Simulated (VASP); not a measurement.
Set up this calculation in VASP 6.6.1, as the native input.

- Task: single point
- Functional: HSE06
- Potentials or basis: VASP PAW PBE potentials, release 64 (In_d, Ga_d, As)
- Cutoff: 520 eV
- k mesh: 1 × 1 × 1
- Occupations: fermi-dirac, width 0.05 eV
- Spin: no spin polarisation
- Dipole correction: no
- Grid for exact exchange (PRECFOCK): Fast
- Further INCAR settings: LREAL = Auto; ALGO = Normal; EDIFF = 1e-06; NBANDS = 326
- Share of exact exchange: 0.25
- Screening parameter: 0.2079 1/Å

The system is InGa3As4.

```
In Ga As
1.0
    11.52995    0.00000    0.00000
     0.00000   11.52995    0.00000
     0.00000    0.00000   11.52995
In Ga As
8 24 32
Direct
  0.00414 0.99862 0.99864
  0.00115 0.50238 0.00160
  0.50116 0.50344 0.00067
  0.50167 0.50259 0.50081
  0.75106 0.25120 0.99505
  0.24884 0.49875 0.74888
  0.75018 0.99718 0.25408
  0.49614 0.24894 0.25225
  0.00194 0.99952 0.50161
  0.99889 0.50044 0.49851
  0.49607 0.99591 0.99582
  0.49747 0.99687 0.50333
  0.24922 0.24470 0.99975
  0.24591 0.24474 0.49949
  0.25202 0.75461 0.00057
  0.24680 0.75331 0.49708
  0.75467 0.24990 0.50385
  0.74790 0.74939 0.99786
  0.75116 0.75026 0.50133
  0.24986 0.99775 0.25164
  0.25138 0.99869 0.74765
  0.24602 0.50202 0.25137
  0.74739 0.99730 0.74524
  0.75486 0.50360 0.25499
  0.75159 0.50170 0.74557
  0.00436 0.25260 0.25718
  0.99942 0.24693 0.74286
  0.00132 0.74821 0.25304
  0.99681 0.75144 0.74487
  0.49935 0.24212 0.74660
  0.49752 0.75141 0.24969
  0.50188 0.75631 0.74987
  0.13036 0.12971 0.13388
  0.12519 0.12185 0.62463
  0.13202 0.63374 0.13025
  0.11824 0.63007 0.61722
  0.61742 0.11686 0.11639
  0.62509 0.12209 0.62165
  0.63207 0.63064 0.13350
  0.63081 0.63357 0.63165
  0.36087 0.37630 0.12384
  0.37444 0.36015 0.62185
  0.37473 0.87668 0.12486
  0.37409 0.87401 0.62450
  0.87601 0.37484 0.13835
  0.87739 0.37718 0.62456
  0.87596 0.86176 0.12436
  0.87433 0.87662 0.62209
  0.36842 0.11584 0.38240
  0.37421 0.12188 0.87415
  0.36794 0.63022 0.36946
  0.37576 0.63897 0.87385
  0.88314 0.12982 0.38298
  0.87535 0.12154 0.85948
  0.87643 0.62660 0.37755
  0.86934 0.62979 0.86805
  0.12671 0.37726 0.37865
  0.12183 0.35974 0.87421
  0.12252 0.87658 0.37424
  0.13089 0.86798 0.86616
  0.63837 0.37456 0.37605
  0.62242 0.37596 0.85856
  0.61706 0.86791 0.38307
  0.62529 0.87660 0.87474
```

One way to write it, as run:

POSCAR

```
InGa3As4
1.0
   11.5299480000      0.0000000000      0.0000000000
    0.0000000000     11.5299480000      0.0000000000
    0.0000000000      0.0000000000     11.5299480000
In Ga As
8 24 32
Direct
    0.0041440000      0.9986230000      0.9986390000
    0.0011470000      0.5023810000      0.0015980000
    0.5011610000      0.5034420000      0.0006670000
    0.5016720000      0.5025930000      0.5008140000
    0.7510640000      0.2512040000      0.9950490000
    0.2488410000      0.4987520000      0.7488760000
    0.7501770000      0.9971810000      0.2540780000
    0.4961400000      0.2489390000      0.2522520000
    0.0019400000      0.9995230000      0.5016110000
    0.9988890000      0.5004430000      0.4985090000
    0.4960730000      0.9959060000      0.9958180000
    0.4974690000      0.9968660000      0.5033310000
    0.2492240000      0.2447000000      0.9997550000
    0.2459130000      0.2447440000      0.4994850000
    0.2520180000      0.7546090000      0.0005740000
    0.2468000000      0.7533130000      0.4970850000
    0.7546740000      0.2499000000      0.5038470000
    0.7478960000      0.7493920000      0.9978560000
    0.7511620000      0.7502590000      0.5013320000
    0.2498640000      0.9977530000      0.2516440000
    0.2513760000      0.9986950000      0.7476450000
    0.2460250000      0.5020240000      0.2513670000
    0.7473910000      0.9973030000      0.7452430000
    0.7548610000      0.5035990000      0.2549860000
    0.7515900000      0.5017050000      0.7455670000
    0.0043640000      0.2526030000      0.2571820000
    0.9994240000      0.2469310000      0.7428600000
    0.0013160000      0.7482050000      0.2530420000
    0.9968080000      0.7514420000      0.7448670000
    0.4993510000      0.2421190000      0.7466020000
    0.4975220000      0.7514120000      0.2496930000
    0.5018840000      0.7563120000      0.7498700000
    0.1303620000      0.1297090000      0.1338830000
    0.1251910000      0.1218490000      0.6246270000
    0.1320230000      0.6337380000      0.1302530000
    0.1182350000      0.6300730000      0.6172210000
    0.6174160000      0.1168630000      0.1163950000
    0.6250950000      0.1220860000      0.6216470000
    0.6320680000      0.6306430000      0.1335040000
    0.6308130000      0.6335720000      0.6316530000
    0.3608730000      0.3762970000      0.1238400000
    0.3744350000      0.3601490000      0.6218480000
    0.3747260000      0.8766800000      0.1248640000
    0.3740850000      0.8740070000      0.6245010000
    0.8760050000      0.3748380000      0.1383510000
    0.8773900000      0.3771800000      0.6245640000
    0.8759620000      0.8617630000      0.1243580000
    0.8743270000      0.8766210000      0.6220890000
    0.3684170000      0.1158370000      0.3824020000
    0.3742070000      0.1218810000      0.8741530000
    0.3679380000      0.6302180000      0.3694580000
    0.3757640000      0.6389720000      0.8738530000
    0.8831450000      0.1298150000      0.3829790000
    0.8753510000      0.1215430000      0.8594790000
    0.8764350000      0.6266040000      0.3775480000
    0.8693420000      0.6297870000      0.8680500000
    0.1267100000      0.3772610000      0.3786530000
    0.1218270000      0.3597360000      0.8742080000
    0.1225200000      0.8765800000      0.3742360000
    0.1308930000      0.8679780000      0.8661570000
    0.6383730000      0.3745640000      0.3760550000
    0.6224160000      0.3759620000      0.8585580000
    0.6170640000      0.8679100000      0.3830720000
    0.6252920000      0.8765970000      0.8747420000
```

INCAR.step1

```
PREC = Accurate
ENCUT = 520
EDIFF = 1E-5
ISMEAR = -1
SIGMA = 0.05
LREAL = Auto
LASPH = True
NELM = 100
ALGO = Normal
ISIF = 2
LWAVE = True
NBANDS = 326
GGA = PE
LUSENCCL = False
```

INCAR.step2

```
PREC = Accurate
ENCUT = 520
EDIFF = 1E-6
ISMEAR = -1
SIGMA = 0.05
LREAL = Auto
LASPH = True
NELM = 100
ALGO = Normal
ISIF = 2
LWAVE = False
LCHARG = True
GGA = PE
LHFCALC = True
HFSCREEN = 0.2079
PRECFOCK = Fast
LELF = True
LVHAR = True
NBANDS = 326
ISTART = 1
LUSENCCL = False
```

KPOINTS

```
Automatic mesh
0
Gamma
  1 1 1
```

Potentials or basis: VASP PAW PBE potentials, release 64 (In_d, Ga_d, As).

Run with:

```sh
$ cat potpaw_PBE.64/In_d/POTCAR potpaw_PBE.64/Ga_d/POTCAR potpaw_PBE.64/As/POTCAR > POTCAR
$ cp INCAR.step1 INCAR
$ mpirun -np 1 vasp_gam > vasp.out
$ cp INCAR.step2 INCAR
$ mpirun -np 1 vasp_gam > vasp.out
```

Results of the run:

```json
{"Pressure": "0.8 GPa", "Largest force": "0.154 eV/Å", "Band gap on the k mesh": "1.07 eV"}
```

Caveat: the k points lie up to 0.54 Å⁻¹ apart; the PAW data sets were made with another functional, which shifts forces and pressure a little; spin-orbit coupling is left out, which moves the levels of the heavy elements.

Wall time 27 min on 1 × NVIDIA H100 80GB with 1 thread of AMD EPYC 7R13 Processor (Zen 3), with other jobs on the host, peak memory 1.9 GiB.
